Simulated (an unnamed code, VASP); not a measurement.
## Ca: VASP beside the unnamed code

```
Ca
1.0
    -2.23337    2.23337    2.23337
     2.23337   -2.23337    2.23337
     2.23337    2.23337   -2.23337
Ca
1
Cartesian
  0.0000 0.0000 0.0000
```

Change from the starting cell: volume scaled by 1.06, PAW files.

Alike in both runs: task electric field gradients; functional PBE; k mesh 13 × 13 × 13; occupations fermi-dirac, width 0.08 eV; no spin polarisation.

```csv
,VASP,unnamed code
version,VASP 6.6.1,unnamed code
potentials or method,"VASP PAW PBE potentials, release 64 (Ca_sv)","PAW with the unnamed code's default frozen-core files, scalar-relativistic"
plane-wave cutoff (eV),520,420
valence electrons in the cell,10,10
```

```csv
,VASP,unnamed code,unnamed code less VASP
pressure (GPa),-0.9,-0.9,-0.01
```

With one functional, cell and mesh, what is left measures potentials, basis and numerics.
